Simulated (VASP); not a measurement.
Set up this calculation in VASP 6.6.1, as the native input.

```
Task                   : single point
Functional             : LDA
Potentials or basis    : VASP PAW LDA potentials, release 64 (Fe, Ni)
Cutoff                 : 520 eV
k mesh                 : 7 × 7 × 7
Occupations            : fermi-dirac, width 0.05 eV
Spin                   : no spin polarisation
Dipole correction      : no
Further INCAR settings : ALGO = Normal; EDIFF = 1e-06; NBANDS = 27
```

The structure of FeNi3 lies in POSCAR:

```
FeNi3
1.0
    0.0000000000      2.7903700000      2.7903700000
    2.7903700000      0.0000000000      2.7903700000
    2.7903700000      2.7903700000      0.0000000000
Fe Ni
1 3
Direct
    0.0000000000      0.0000000000      0.0000000000
    0.7500000000      0.7500000000      0.7500000000
    0.2500000000      0.2500000000      0.2500000000
    0.5000000000      0.5000000000      0.5000000000
```

These files were run (other wordings do the same):

INCAR

```
SYSTEM = FeNi3
ALGO     = Normal         ! electronic algorithm
EDIFF    = 1E-6           ! SCF threshold, eV
ENCUT    = 520            ! plane-wave cutoff, eV
ISIF     = 2              ! what is computed and relaxed
ISMEAR   = -1             ! smearing method
LASPH    = .True.         ! aspherical terms in the spheres
LCHARG   = .False.        ! write CHGCAR
LREAL    = .False.        ! projectors in reciprocal space
LWAVE    = .False.        ! write WAVECAR
NBANDS   = 27             ! bands
NELM     = 80             ! most SCF steps
PREC     = Accurate       ! precision mode
SIGMA    = 0.05           ! smearing width, eV
```

KPOINTS

```
k-points
0
Gamma
  7 7 7
  0 0 0
```

Potentials or basis: VASP PAW LDA potentials, release 64 (Fe, Ni).

The run is started by

```sh
$ cat potpaw_LDA.64/Fe/POTCAR potpaw_LDA.64/Ni/POTCAR > POTCAR
$ mpirun -np 1 vasp_std > vasp.out
```

It gave:

```json
{
 "Pressure": "-17.9 GPa",
 "Band gap on the k mesh": "zero (bands 19 and 20 overlap by 0.33 eV)"
}
```

Caveat: the cell stands under tension; the run has no spin polarisation.

Run time: 24 s on 1 thread of Intel(R) Xeon(R) Platinum 8488C (Sapphire Rapids), with other jobs on the host, peak memory 0.16 GiB.
